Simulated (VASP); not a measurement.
# AlAs (gw) (Imm2) in VASP: single point with PBEsol

Aim: the single point of AlAs (gw) with PBEsol.

All numbers are computed with VASP 6.6.1; they aren't measurements. Logs are shortened: lines on timing, memory, paths and dates and some standing lists are left out, and cuts for length are marked.

## (1) The cell of the first run

It takes space group Imm2 (No. 44, orthorhombic). Conventional cell: a = 3.972 Å, b = 4.013 Å, c = 5.702 Å, α = 90.00°, β = 90.00°, γ = 90.00°. Within 3.2 Å of Al (site symmetry mm2) lie 4 As at 2.45 to 2.46 Å. As (site symmetry mm2) has 4 Al at 2.45 to 2.46 Å within 3.2 Å.

## (2) Single point, PBEsol

INCAR

```
SYSTEM = AlAs
PREC = Accurate
ENCUT = 500
EDIFF = 1E-6
ISMEAR = 0
SIGMA = 0.01
LREAL = .FALSE.
LASPH = .TRUE.
NELM = 120
ALGO = Normal
ISIF = 2
LWAVE = .FALSE.
LCHARG = .FALSE.
GGA = PS
NBANDS = 11
GGA_COMPAT = .FALSE.
```

KPOINTS

```
Automatic mesh
0
G
  4 4 4
  0 0 0
```

POSCAR

```
AlAs
1.0
   -0.0145656817      2.8233923791      2.8509932917
    2.8233923791     -0.0145656817      2.8509932917
    2.8088266974      2.8088266974      0.0000000000
Al As
1 1
Direct
   -0.0007879929     -0.0007879929      0.0007879929
    0.2507879929      0.2507879929      0.2492120071
```

Potentials or basis: VASP PAW PBE potentials, release 64 (Al, As).

On the command line:

```
> cat potpaw_PBE.64/Al/POTCAR potpaw_PBE.64/As/POTCAR > POTCAR
> mpirun -np 1 vasp_std > vasp.out
```

OUTCAR:

```text
SYSTEM = AlAs
   PREC = Accurate
   ENCUT = 500
   EDIFF = 1E-6
   ISMEAR = 0
   LREAL = .FALSE.
   LASPH = .TRUE.
   NELM = 120
   ISIF = 2
   GGA = PS

 ion  position               nearest neighbor table
   1  0.999  0.999  0.001-   2 2.45   2 2.45   2 2.46   2 2.46
   2  0.251  0.251  0.249-   1 2.45   1 2.45   1 2.46   1 2.46

  LATTYP: Found a body centered orthorhombic cell.
 ALAT       =     3.9722808098
 B/A-ratio  =     1.0103713638
 C/A-ratio  =     1.4354439820

  Lattice vectors:

 A1 = (   0.0145656817,  -2.8233923791,  -2.8509932917)
 A2 = (  -0.0145656817,   2.8233923791,  -2.8509932917)
 A3 = (   2.8233923791,  -0.0145656817,   2.8509932917)

Analysis of symmetry for initial positions (statically):
=====================================================================
 Subroutine PRICEL returns:
 Original cell was already a primitive cell.

 Routine SETGRP: Setting up the symmetry group for a
 body centered orthorhombic supercell.

 Subroutine GETGRP returns: Found  4 space group operations
 (whereof  4 operations were pure point group operations)
 out of a pool of  8 trial point group operations.

The static configuration has the point symmetry C_2v.

Analysis of symmetry for dynamics (positions and initial velocities):
=====================================================================
 Subroutine PRICEL returns:
 Original cell was already a primitive cell.

 Routine SETGRP: Setting up the symmetry group for a
 body centered orthorhombic supercell.

 Subroutine GETGRP returns: Found  4 space group operations
 (whereof  4 operations were pure point group operations)
 out of a pool of  8 trial point group operations.

The dynamic configuration has the point symmetry C_2v.

 Subroutine INISYM returns: Found  4 space group operations
 (whereof  4 operations are pure point group operations),
 and found     1 'primitive' translations

----------------------------------------------------------------------------------------

                                     Primitive cell

  volume of cell :      45.4524

  direct lattice vectors                    reciprocal lattice vectors
    -0.014565682  2.823392379  2.850993292    -0.176183012  0.176183012  0.175377473
     2.823392379 -0.014565682  2.850993292     0.176183012 -0.176183012  0.175377473
     2.808826697  2.808826697  0.000000000     0.178010270  0.178010270 -0.175377473

  length of vectors
     4.012470490  4.012470490  3.972280810     0.304693561  0.304693561  0.306810317

  position of ions in fractional coordinates (direct lattice)
[... 81 lines left out ...]
   TEBEG  =    0.0;   TEEND  =   0.0 temperature during run
   PSTRESS=    0.0 pullay stress
   NELECT =       8.0000    total number of electrons
   NUPDOWN=      -1.0000    fix difference up-down
   EMIN   =  10.00;   EMAX   =-10.00  energy-range for DOS
   EFERMI =   0.00;   METHOD = LEGACY
   ISMEAR =     0;   SIGMA  =   0.01  broadening in eV -4-tet -1-fermi 0-gaus
   EFERMI_NEDOS =   21; number of points for ismear=-14 and -15
   IALGO  =     38    algorithm
   IMIX   =      4    mixing-type and parameters
     AMIX     =   0.40;   BMIX     =  1.00
     AMIX_MAG =   1.60;   BMIX_MAG =  1.00
  volume/ion in A,a.u.               =      22.73       153.36
  Fermi-wavevector in a.u.,A,eV,Ry     =   0.917457  1.733743 11.452400  0.841728
  Thomas-Fermi vector in A             =   2.042428
   LORBIT       =      0    0 simple, 1 ext, 2 COOP (PROOUT), +10 PAW based schemes
   GGA     = PS    functional components
   LHFCALC =     F    Hartree Fock is set to
   AEXX    =    0.0000 exact exchange contribution
   IVDW    =     0    specifies the selected vdW correction
   LEPSILON=     F    determine dielectric tensor
   LRPA    =     F    only Hartree local field effects (RPA)
 non-spin polarized calculation
 Gauss-broadening in eV      SIGMA  =   0.01
  energy-cutoff  :      500.00
  volume of cell :       45.45
 maximum number of plane-waves:      1171
 NGX is ok and might be reduce to    30
   NGX = 15   NGY = 15   NGZ = 15

 number of electron       8.0000000 magnetization

 Free energy of the ion-electron system (eV)
  ---------------------------------------------------
  ext. energy  EPLUGINS =         0.00000000
  ---------------------------------------------------
  free energy    TOTEN  =        -9.94180919 eV

  energy without entropy =       -9.94180919  energy(sigma->0) =       -9.94180919

 E-fermi :   3.9496     XC(G=0):  -9.1700

 val. band max:        3.8876275905   @ k =   0.0000   0.0000   0.0000
 cond. band min:       5.1007855065   @ k =   0.5000  -0.0000   0.5000
 fundamental gap:      1.2131579160
 Fermi energy:         3.9496148962

 k-point     1 :       0.0000    0.0000    0.0000
  band No.  band energies     occupation
      1      -8.0507      2.00000
      2       3.7922      2.00000
      3       3.7962      2.00000
      4       3.8876      2.00000
      5       5.7717      0.00000
      6       7.9899      0.00000
      7       8.0677      0.00000
      8       8.1081      0.00000
      9      12.4988      0.00000
     10      12.6924      0.00000
     11      12.8742      0.00000
[... 225 lines left out ...]
 k-point    18 :      -0.2500    0.2500    0.5000
  band No.  band energies     occupation
      1      -6.0253      2.00000
      2      -1.2678      2.00000
      3       0.6060      2.00000
      4       0.9566      2.00000
      5       7.9737      0.00000
      6       9.3451      0.00000
      7       9.3453      0.00000
      8       9.6953      0.00000
      9      14.4416      0.00000
     10      16.1864      0.00000
     11      16.4263      0.00000

------------------------ aborting loop because EDIFF is reached ----------------------------------------

  FORCE on cell =-STRESS in cart. coord.  units (eV):
  Direction    XX          YY          ZZ          XY          YZ          ZX
  --------------------------------------------------------------------------------------
  -------------------------------------------------------------------------------------
  Total        0.3200596      0.3200596      0.1644608      0.1542615      0.0000000      0.0000000
  in kB       11.2819553     11.2819553      5.7971673      5.4376465      0.0000000      0.0000000
  external PRESSURE =       9.4536926 kB  Pullay stress =       0.0000000 kB

 VOLUME and BASIS-vectors are now :
 -----------------------------------------------------------------------------
  energy-cutoff  :      500.00
  volume of cell :       45.45
      direct lattice vectors                 reciprocal lattice vectors
    -0.014565682  2.823392379  2.850993292    -0.176183012  0.176183012  0.175377473
     2.823392379 -0.014565682  2.850993292     0.176183012 -0.176183012  0.175377473
     2.808826697  2.808826697  0.000000000     0.178010270  0.178010270 -0.175377473

 POSITION                                       TOTAL-FORCE (eV/Angst)
 -----------------------------------------------------------------------------------
      2.80883      2.80883      5.69749         0.000000      0.000000      0.003487
      1.40441      1.40441      1.42999        -0.000000     -0.000000     -0.003487
 -----------------------------------------------------------------------------------
    total drift:                               -0.000000     -0.000000     -0.000000

  FREE ENERGIE OF THE ION-ELECTRON SYSTEM (eV)
  ---------------------------------------------------
  free  energy   TOTEN  =        -9.9418091893 eV

  energy  without entropy=       -9.9418091893  energy(sigma->0) =       -9.94180919
```

stdout:

```text
POSCAR found type information on POSCAR AlAs
 POSCAR found :  2 types and       2 ions
 scaLAPACK will be used
 -----------------------------------------------------------------------------
|                                                                             |
|                                                                             |
|     You enforced a specific xc type in the INCAR file but a different       |
|     I HOPE YOU KNOW WHAT YOU ARE DOING!                                     |
|                                                                             |
 -----------------------------------------------------------------------------

 LDA part: xc-table for (Slater+PW92), standard interpolation
 POSCAR, INCAR and KPOINTS ok, starting setup
 FFT: planning ... GRIDC
 FFT: planning ... GRID_SOFT
 FFT: planning ... GRID
 WAVECAR not read
 entering main loop
```

Run time: 4.8 s. Hardware: 1 thread of Intel Xeon 6975P-C (Granite Rapids), shared host; peak memory 0.16 GiB.

Results:

```yaml
Free_energy: -9.9418 eV
Pressure: 0.9 GPa
Largest_force: 0.003 eV/Å
Band_gap_on_the_k_mesh: 1.21 eV, indirect (least direct gap 1.88 eV)
```

Forces in eV/Å, atoms in the order of the input:
```
Al   0.000  0.000  0.003
As   0.000  0.000 -0.003
```

Caveat: the k points lie up to 0.48 Å⁻¹ apart; the PAW data sets were made with another functional, which shifts forces and pressure a little. A k mesh can miss the band edges.
